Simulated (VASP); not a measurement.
# ScB2P3 (P3m1) in VASP: a series of runs

Runs on ScB2P3. Level: PBE. Tasks: single point, relaxation of cell and atoms.

All numbers are computed with VASP 6.6.1; they aren't measurements. Logs are shortened: lines on timing, memory, paths and dates and some standing lists are left out, and cuts for length are marked.

## 1. The cell of the first run

Symmetry: P3m1, No. 156, trigonal system. The conventional cell has a = 3.256 Å, b = 3.256 Å, c = 8.968 Å, α = 90.00°, β = 90.00°, γ = 120.00°. Within 3.4 Å of Sc (site symmetry 3m) lie 6 P at 2.60 to 2.70 Å and 1 B at 2.62 Å and 6 Sc at 3.26 Å. B (site symmetry 3m) has 4 P at 1.96 to 2.00 Å and 1 Sc at 2.62 Å within 2.7 Å. Within 2.6 Å of B (site symmetry 3m) lie 4 P at 1.95 to 1.99 Å. P (site symmetry 3m) has 4 B at 1.96 to 1.99 Å within 2.6 Å. P (site symmetry 3m) has 1 B at 1.95 Å and 3 Sc at 2.60 Å within 2.7 Å. Within 2.7 Å of P (site symmetry 3m) lie 3 B at 2.00 Å and 3 Sc at 2.70 Å.

## 2. Single point, PBE

File INCAR:

```
SYSTEM = ScB2P3
PREC = Accurate ; ENCUT = 520
EDIFF = 1E-7 ; ISMEAR = 0
SIGMA = 0.1 ; LREAL = .False.
LASPH = .True. ; NELM = 80
ALGO = Normal ; ISIF = 2
LWAVE = .False. ; LCHARG = .False.
GGA = PE ; NBANDS = 25
```

File KPOINTS:

```
regular mesh
0
Gamma
  12 12 4
  0 0 0
```

File POSCAR:

```
ScB2P3
1.0
    3.2562550469      0.0000000000      0.0000000000
   -1.6281275235      2.8199995918      0.0000000000
    0.0000000000      0.0000000000      8.9682840046
Sc B P
1 2 3
Direct
    0.0000000000      0.0000000000      0.9731053098
    0.0000000000      0.0000000000      0.6814466929
    0.3333333333      0.6666666667      0.3910468476
    0.0000000000      0.0000000000      0.4626069843
    0.3333333333      0.6666666667      0.1741626744
    0.6666666667      0.3333333333      0.7576314910
```

Potentials or basis: VASP PAW PBE potentials, release 64 (Sc_sv, B, P).

Launch:

```
> cat potpaw_PBE.64/Sc_sv/POTCAR potpaw_PBE.64/B/POTCAR potpaw_PBE.64/P/POTCAR > POTCAR
> mpirun -np 1 vasp_std > vasp.out
```

OUTCAR:

```text
SYSTEM = ScB2P3
   PREC = Accurate
   ENCUT = 520
   EDIFF = 1E-7
   ISMEAR = 0
   LREAL = .False.
   LASPH = .True.
   NELM = 80
   ISIF = 2
   GGA = PE

 ion  position               nearest neighbor table
   1  0.000  0.000  0.973-   5 2.60   5 2.60   5 2.60   2 2.62   6 2.70   6 2.70   6 2.70
   2  0.000  0.000  0.681-   4 1.96   6 2.00   6 2.00   6 2.00   1 2.62
   3  0.333  0.667  0.391-   5 1.95   4 1.99   4 1.99   4 1.99
   4  0.000  0.000  0.463-   2 1.96   3 1.99   3 1.99   3 1.99
   5  0.333  0.667  0.174-   3 1.95   1 2.60   1 2.60   1 2.60
   6  0.667  0.333  0.758-   2 2.00   2 2.00   2 2.00   1 2.70   1 2.70   1 2.70

  LATTYP: Found a hexagonal cell.
 ALAT       =     3.2562550469
 C/A-ratio  =     2.7541712413

  Lattice vectors:

 A1 = (   3.2562550469,   0.0000000000,   0.0000000000)
 A2 = (  -1.6281275235,   2.8199995918,   0.0000000000)
 A3 = (   0.0000000000,   0.0000000000,   8.9682840046)

Analysis of symmetry for initial positions (statically):
=====================================================================
 Subroutine PRICEL returns:
 Original cell was already a primitive cell.

 Routine SETGRP: Setting up the symmetry group for a
 hexagonal supercell.

 Subroutine GETGRP returns: Found  6 space group operations
 (whereof  6 operations were pure point group operations)
 out of a pool of 24 trial point group operations.

The static configuration has the point symmetry C_3v.

Analysis of symmetry for dynamics (positions and initial velocities):
=====================================================================
 Subroutine PRICEL returns:
 Original cell was already a primitive cell.

 Routine SETGRP: Setting up the symmetry group for a
 hexagonal supercell.

 Subroutine GETGRP returns: Found  6 space group operations
 (whereof  6 operations were pure point group operations)
 out of a pool of 24 trial point group operations.

The dynamic configuration has the point symmetry C_3v.

 Subroutine INISYM returns: Found  6 space group operations
 (whereof  6 operations are pure point group operations),
 and found     1 'primitive' translations

----------------------------------------------------------------------------------------
[... 93 lines left out ...]
   ISTART =      0    job   : 0-new  1-cont  2-samecut
   ICHARG =      2    charge: 1-file 2-atom 10-const
   ISPIN  =      1    spin polarized calculation?
   LNONCOLLINEAR =      F non collinear calculations
   LSORBIT =      F    spin-orbit coupling
   LASPH  =      T    aspherical Exc in radial PAW
   ENCUT  =  520.0 eV  38.22 Ry    6.18 a.u.   6.05  6.05 16.68*2*pi/ulx,y,z
   NELM   =     80;   NELMIN=  2; NELMDL= -5     # of ELM steps
   EDIFF  = 0.1E-06   stopping-criterion for ELM
   LREAL  =      F    real-space projection
   EDIFFG = 0.1E-05   stopping-criterion for IOM
   NSW    =      0    number of steps for IOM
   IBRION =     -1    ionic relax: 0-MD 1-quasi-New 2-CG
   NFREE  =      0    steps in history (QN), initial steepest desc. (CG)
   ISIF   =      2    stress and relaxation
   ISYM   =      2    0-nonsym 1-usesym 2-fastsym
   POTIM  = 0.5000    time-step for ionic-motion
   TEBEG  =    0.0;   TEEND  =   0.0 temperature during run
   PSTRESS=    0.0 pullay stress
   NELECT =      32.0000    total number of electrons
   NUPDOWN=      -1.0000    fix difference up-down
   EMIN   =  10.00;   EMAX   =-10.00  energy-range for DOS
   EFERMI =   0.00;   METHOD = LEGACY
   ISMEAR =     0;   SIGMA  =   0.10  broadening in eV -4-tet -1-fermi 0-gaus
   EFERMI_NEDOS =   21; number of points for ismear=-14 and -15
   IALGO  =     38    algorithm
   IMIX   =      4    mixing-type and parameters
     AMIX     =   0.40;   BMIX     =  1.00
     AMIX_MAG =   1.60;   BMIX_MAG =  1.00
  volume/ion in A,a.u.               =      13.73        92.62
  Fermi-wavevector in a.u.,A,eV,Ry     =   1.194628  2.257519 19.417353  1.427135
  Thomas-Fermi vector in A             =   2.330613
   LORBIT       =      0    0 simple, 1 ext, 2 COOP (PROOUT), +10 PAW based schemes
   GGA     = PE    functional components
   LHFCALC =     F    Hartree Fock is set to
   AEXX    =    0.0000 exact exchange contribution
   IVDW    =     0    specifies the selected vdW correction
   LEPSILON=     F    determine dielectric tensor
   LRPA    =     F    only Hartree local field effects (RPA)
 non-spin polarized calculation
 Gauss-broadening in eV      SIGMA  =   0.10
  energy-cutoff  :      520.00
  volume of cell :       82.35
 maximum number of plane-waves:      2262
   NGX = 13   NGY = 13   NGZ = 33

 number of electron      31.9999997 magnetization

 Free energy of the ion-electron system (eV)
  ---------------------------------------------------
  ext. energy  EPLUGINS =         0.00000000
  ---------------------------------------------------
  free energy    TOTEN  =       -38.59879120 eV

  energy without entropy =      -38.58392191  energy(sigma->0) =      -38.59135655

 E-fermi :   7.3375     XC(G=0): -10.8859

 val. band max:        7.3303936031   @ k =   0.0000   0.4167   0.2500
 cond. band min:       7.3475774689   @ k =   0.4167   0.0000   0.2500
 fundamental gap:      0.0171838658
 Fermi energy:         7.3374849526

 k-point     1 :       0.0000    0.0000    0.0000
  band No.  band energies     occupation
      1     -41.7366      2.00000
      2     -20.4785      2.00000
      3     -20.2717      2.00000
      4     -20.2717      2.00000
      5      -8.0956      2.00000
      6      -6.6078      2.00000
[... 661 lines left out ...]
     24      11.8759      0.00000
     25      12.2164      0.00000

 [... further k-points ...]
[... 5 lines left out ...]
  --------------------------------------------------------------------------------------
  -------------------------------------------------------------------------------------
  Total       -0.0221479     -0.0221479     -0.0009051      0.0000000      0.0000000     -0.0000000
  in kB       -0.4308894     -0.4308894     -0.0176082      0.0000000      0.0000000     -0.0000000
  external PRESSURE =      -0.2931290 kB  Pullay stress =       0.0000000 kB

 VOLUME and BASIS-vectors are now :
 -----------------------------------------------------------------------------
  energy-cutoff  :      520.00
  volume of cell :       82.35
      direct lattice vectors                 reciprocal lattice vectors
     3.256255047  0.000000000  0.000000000     0.307101251  0.177304990  0.000000000
    -1.628127523  2.819999592  0.000000000     0.000000000  0.354609980  0.000000000
     0.000000000  0.000000000  8.968284005     0.000000000  0.000000000  0.111504051

 POSITION                                       TOTAL-FORCE (eV/Angst)
 -----------------------------------------------------------------------------------
      0.00000      0.00000      8.72708         0.000000     -0.000000      0.002536
      0.00000      0.00000      6.11141        -0.000000      0.000000     -0.011190
     -0.00000      1.88000      3.50702         0.000000     -0.000000     -0.002053
      0.00000      0.00000      4.14879         0.000000     -0.000000      0.003052
     -0.00000      1.88000      1.56194        -0.000000     -0.000000      0.041485
      1.62813      0.94000      6.79465         0.000000     -0.000000     -0.033830
 -----------------------------------------------------------------------------------
    total drift:                                0.000000      0.000000      0.000096

  FREE ENERGIE OF THE ION-ELECTRON SYSTEM (eV)
  ---------------------------------------------------
  free  energy   TOTEN  =       -38.5987911976 eV

  energy  without entropy=      -38.5839219063  energy(sigma->0) =      -38.59135655
```

OSZICAR:

```text
N       E                     dE             d eps       ncg     rms          rms(c)
DAV:   1     0.228044476336E+03    0.22804E+03   -0.13487E+04  3466   0.121E+03
DAV:   2    -0.186433117678E+02   -0.24669E+03   -0.23231E+03  3491   0.341E+02
DAV:   3    -0.399906273269E+02   -0.21347E+02   -0.20003E+02  5139   0.872E+01
DAV:   4    -0.408251208425E+02   -0.83449E+00   -0.82597E+00  5212   0.192E+01
DAV:   5    -0.408379479331E+02   -0.12827E-01   -0.12807E-01  4892   0.238E+00    0.136E+01
DAV:   6    -0.390023083197E+02    0.18356E+01   -0.53860E+00  5516   0.209E+01    0.687E+00
DAV:   7    -0.387370944726E+02    0.26521E+00   -0.15560E+00  5651   0.114E+01    0.444E+00
DAV:   8    -0.386005908685E+02    0.13650E+00   -0.48707E-01  5364   0.564E+00    0.100E+00
DAV:   9    -0.385989245894E+02    0.16663E-02   -0.46957E-02  4844   0.134E+00    0.401E-01
DAV:  10    -0.385985769119E+02    0.34768E-03   -0.44872E-03  5132   0.412E-01    0.238E-01
DAV:  11    -0.385986982500E+02   -0.12134E-03   -0.84718E-04  4420   0.167E-01    0.850E-02
DAV:  12    -0.385987827592E+02   -0.84509E-04   -0.23498E-04  4596   0.936E-02    0.371E-02
DAV:  13    -0.385987864942E+02   -0.37350E-05   -0.30257E-05  4908   0.364E-02    0.213E-02
DAV:  14    -0.385987911216E+02   -0.46274E-05   -0.10918E-05  4956   0.238E-02    0.698E-03
DAV:  15    -0.385987911976E+02   -0.75964E-07   -0.82847E-07  5140   0.862E-03
   1 F= -.38598791E+02 E0= -.38591357E+02  d E =-.148693E-01
```

stdout:

```text
POSCAR found type information on POSCAR ScB P
 POSCAR found :  3 types and       6 ions
 scaLAPACK will be used
 LDA part: xc-table for (Slater+PW92), standard interpolation
 POSCAR, INCAR and KPOINTS ok, starting setup
 FFT: planning ... GRIDC
 FFT: planning ... GRID_SOFT
 FFT: planning ... GRID
 WAVECAR not read
 entering main loop
```

It took 79 s on 1 thread of AMD EPYC 9R45 (Zen 5), shared host; peak memory 0.25 GiB.

Results:

- Free energy: -38.5988 eV
- Pressure: 0.0 GPa
- Largest force: 0.041 eV/Å
- Band gap on the k mesh: zero (bands 16 and 17 overlap by 0.93 eV)

Forces on the atoms (eV/Å):
```
Sc   0.000  0.000  0.003
B    0.000  0.000 -0.011
B    0.000  0.000 -0.002
P    0.000  0.000  0.003
P    0.000  0.000  0.041
P    0.000  0.000 -0.034
```

Levels at points of the mesh, in eV from the Fermi level:
```tsv
k point	band 13	band 14	band 15	band 16	band 17	band 18	band 19	band 20
(0.00, 0.00, 0.00)	-1.60	-1.16	-0.02	0.71	0.71	2.02	2.02	2.78
(0.50, 0.00, 0.00)	-3.54	-3.44	-2.74	-1.02	0.06	1.16	2.17	2.49
(0.00, 0.00, 0.50)	-1.49	-1.49	0.44	0.44	0.84	2.16	2.16	3.05
(0.50, 0.00, 0.50)	-4.08	-3.36	-3.03	-0.76	-0.17	1.42	2.47	2.69
```

## 3. Relaxation of cell and atoms, PBE

File INCAR:

```
ALGO = Normal
EDIFF = 1E-6
EDIFFG = -0.01
ENCUT = 600
GGA = PE
IBRION = 2
ISIF = 3
ISMEAR = 0
LASPH = True
LCHARG = False
LREAL = False
LWAVE = False
NELM = 80
NSW = 100
PREC = Accurate
SIGMA = 0.1
```

File KPOINTS:

```
k-points
0
Gamma
  12 12 4
```

File POSCAR:

```
ScB2P3
1.0
    3.2551848096      0.0000000000      0.0000000000
   -1.6275924048      2.8190727391      0.0000000000
    0.0000000000      0.0000000000      8.9761401402
Sc B P
1 2 3
Direct
    0.0000000000      0.0000000000      0.9733867538
    0.0000000000      0.0000000000      0.6810481388
    0.3333333333      0.6666666667      0.3907868752
    0.0000000000      0.0000000000      0.4628533493
    0.3333333333      0.6666666667      0.1744483630
    0.6666666667      0.3333333333      0.7574765199
```

Potentials or basis: VASP PAW PBE potentials, release 64 (Sc_sv, B, P).

Launch:

```
> cat potpaw_PBE.64/Sc_sv/POTCAR potpaw_PBE.64/B/POTCAR potpaw_PBE.64/P/POTCAR > POTCAR
> mpirun -np 1 vasp_std > vasp.out
```

OUTCAR:

```text
EDIFF = 1E-6
   EDIFFG = -0.01
   ENCUT = 600
   GGA = PE
   IBRION = 2
   ISIF = 3
   ISMEAR = 0
   LASPH = True
   LREAL = False
   NELM = 80
   NSW = 100
   PREC = Accurate

 ion  position               nearest neighbor table
   1  0.000  0.000  0.973-   5 2.61   5 2.61   5 2.61   2 2.62   6 2.70   6 2.70   6 2.70
   2  0.000  0.000  0.681-   4 1.96   6 2.00   6 2.00   6 2.00   1 2.62
   3  0.333  0.667  0.391-   5 1.94   4 1.99   4 1.99   4 1.99
   4  0.000  0.000  0.463-   2 1.96   3 1.99   3 1.99   3 1.99
   5  0.333  0.667  0.174-   3 1.94   1 2.61   1 2.61   1 2.61
   6  0.667  0.333  0.757-   2 2.00   2 2.00   2 2.00   1 2.70   1 2.70   1 2.70

  LATTYP: Found a hexagonal cell.
 ALAT       =     3.2551848096
 C/A-ratio  =     2.7574901780

  Lattice vectors:

 A1 = (   3.2551848096,   0.0000000000,   0.0000000000)
 A2 = (  -1.6275924048,   2.8190727391,   0.0000000000)
 A3 = (   0.0000000000,   0.0000000000,   8.9761401402)

Analysis of symmetry for initial positions (statically):
=====================================================================
 Subroutine PRICEL returns:
 Original cell was already a primitive cell.

 Routine SETGRP: Setting up the symmetry group for a
 hexagonal supercell.

 Subroutine GETGRP returns: Found  6 space group operations
 (whereof  6 operations were pure point group operations)
 out of a pool of 24 trial point group operations.

The static configuration has the point symmetry C_3v.

Analysis of symmetry for dynamics (positions and initial velocities):
=====================================================================
 Subroutine PRICEL returns:
 Original cell was already a primitive cell.

 Routine SETGRP: Setting up the symmetry group for a
 hexagonal supercell.

 Subroutine GETGRP returns: Found  6 space group operations
 (whereof  6 operations were pure point group operations)
 out of a pool of 24 trial point group operations.

The dynamic configuration has the point symmetry C_3v.

 Subroutine INISYM returns: Found  6 space group operations
[... 133 lines left out ...]
   IVDW    =     0    specifies the selected vdW correction
   LEPSILON=     F    determine dielectric tensor
   LRPA    =     F    only Hartree local field effects (RPA)
 conjugate gradient relaxation of ions
 non-spin polarized calculation
 Gauss-broadening in eV      SIGMA  =   0.10
  energy-cutoff  :      600.00
  volume of cell :       82.37
 maximum number of plane-waves:      2784
 NGX is ok and might be reduce to    28
   NGX = 13   NGY = 13   NGZ = 35

--------------------------------------- Ionic step        1  -------------------------------------------

 number of electron      31.9999999 magnetization

 Free energy of the ion-electron system (eV)
  ---------------------------------------------------
  ext. energy  EPLUGINS =         0.00000000
  ---------------------------------------------------
  free energy    TOTEN  =       -38.60208413 eV

  energy without entropy =      -38.58725489  energy(sigma->0) =      -38.59466951

------------------------ aborting loop because EDIFF is reached ----------------------------------------

  FORCE on cell =-STRESS in cart. coord.  units (eV):
  Direction    XX          YY          ZZ          XY          YZ          ZX
  --------------------------------------------------------------------------------------
  -------------------------------------------------------------------------------------
  Total       -0.0323138     -0.0323138      0.0048745      0.0000000      0.0000000      0.0000000
  in kB       -0.6285311     -0.6285311      0.0948126      0.0000000      0.0000000      0.0000000
  external PRESSURE =      -0.3874165 kB  Pullay stress =       0.0000000 kB
[... 147 lines left out ...]
--------------------------------------- Ionic step        5  -------------------------------------------

 number of electron      31.9999999 magnetization

 Free energy of the ion-electron system (eV)
  ---------------------------------------------------
  ext. energy  EPLUGINS =         0.00000000
  ---------------------------------------------------
  free energy    TOTEN  =       -38.60237362 eV

  energy without entropy =      -38.58750566  energy(sigma->0) =      -38.59493964

 E-fermi :   7.3432     XC(G=0): -10.8874

 val. band max:        7.3397034699   @ k =   0.0000   0.4167   0.2500
 cond. band min:       7.3566383526   @ k =   0.4167  -0.0000   0.2500
 fundamental gap:      0.0169348827
 Fermi energy:         7.3432469682

 k-point     1 :       0.0000    0.0000    0.0000
  band No.  band energies     occupation
      1     -41.7371      2.00000
      2     -20.4786      2.00000
      3     -20.2711      2.00000
      4     -20.2711      2.00000
      5      -8.0990      2.00000
      6      -6.6107      2.00000
[... 541 lines left out ...]
     19       9.5811      0.00000
     20      10.0829      0.00000

 [... further k-points ...]

------------------------ aborting loop because EDIFF is reached ----------------------------------------

  FORCE on cell =-STRESS in cart. coord.  units (eV):
  Direction    XX          YY          ZZ          XY          YZ          ZX
  --------------------------------------------------------------------------------------
  -------------------------------------------------------------------------------------
  Total        0.0033940      0.0033940      0.0111503      0.0000000      0.0000000      0.0000000
  in kB        0.0660500      0.0660500      0.2169951      0.0000000      0.0000000      0.0000000
  external PRESSURE =       0.1163650 kB  Pullay stress =       0.0000000 kB
[... 21 lines left out ...]
  FREE ENERGIE OF THE ION-ELECTRON SYSTEM (eV)
  ---------------------------------------------------
  free  energy   TOTEN  =       -38.6023736213 eV

  energy  without entropy=      -38.5875056641  energy(sigma->0) =      -38.59493964

 reached required accuracy - stopping structural energy minimisation
```

CONTCAR:

```text
ScB2P3
   1.00000000000000
     3.2547934835527426    0.0000000000000000   -0.0000000000000000
    -1.6273967417763713    2.8187338408019227   -0.0000000000000000
    -0.0000000000000000    0.0000000000000000    8.9736778525267127
  Sc              B               P
     1     2     3
Direct
     0.0000000000000000    0.0000000000000000    0.9732373431751044
     0.0000000000000000    0.0000000000000000    0.6812266178712058
     0.3333333332999970    0.6666666667000030    0.3910991120098895
     0.0000000000000000    0.0000000000000000    0.4625925981749699
     0.3333333332999970    0.6666666667000030    0.1745507934248434
     0.6666666667000030    0.3333333332999970    0.7572935353439920

  0.00000000E+00  0.00000000E+00  0.00000000E+00
  0.00000000E+00  0.00000000E+00  0.00000000E+00
  0.00000000E+00  0.00000000E+00  0.00000000E+00
  0.00000000E+00  0.00000000E+00  0.00000000E+00
  0.00000000E+00  0.00000000E+00  0.00000000E+00
  0.00000000E+00  0.00000000E+00  0.00000000E+00
```

Wall time 2.5 min (1 thread of AMD EPYC 9R45 (Zen 5), shared host); peak memory 0.3 GiB.

What came out:

| Property | Result |
| --- | --- |
| Free energy | -38.6024 eV |
| Relaxed volume | 13.72 Å³/atom |
| Relaxed cell | a = 3.255 Å, b = 3.255 Å, c = 8.974 Å, α = 90.00°, β = 90.00°, γ = 120.00° |
| Space group after relaxing (to 0.1 Å) | P3m1 (No. 156) |
| Energy gained by relaxing | 0.0 meV/atom |
| Ionic steps | 5 |
| Pressure after relaxing | 0.0 GPa |
| Largest force after relaxing | 0.008 eV/Å |
| Band gap on the k mesh | zero (bands 16 and 17 overlap by 0.94 eV) |

Forces on the atoms (eV/Å):
```
Sc   0.000  0.000 -0.005
B    0.000  0.000 -0.003
B    0.000  0.000  0.008
P    0.000  0.000  0.006
P    0.000  0.000 -0.001
P    0.000  0.000 -0.006
```

The path:
```tsv
step	energy change (eV)	largest force (eV/Å)	pressure (GPa)	volume (Å³)
1	0.0000	0.0807	-0.04	82.37
2	-0.0002	0.0540	-0.01	82.33
3	-0.0003	0.0132	0.00	82.34
4	-0.0003	0.0135	-0.01	82.34
5	-0.0003	0.0085	0.01	82.33
```

Final structure:
```
Sc B P
1.0
     3.25479    0.00000    0.00000
    -1.62740    2.81873    0.00000
     0.00000    0.00000    8.97368
Sc B P
1 2 3
Direct
  0.00000 0.00000 0.97324
  0.00000 0.00000 0.68123
  0.33333 0.66667 0.39110
  0.00000 0.00000 0.46259
  0.33333 0.66667 0.17455
  0.66667 0.33333 0.75729
```
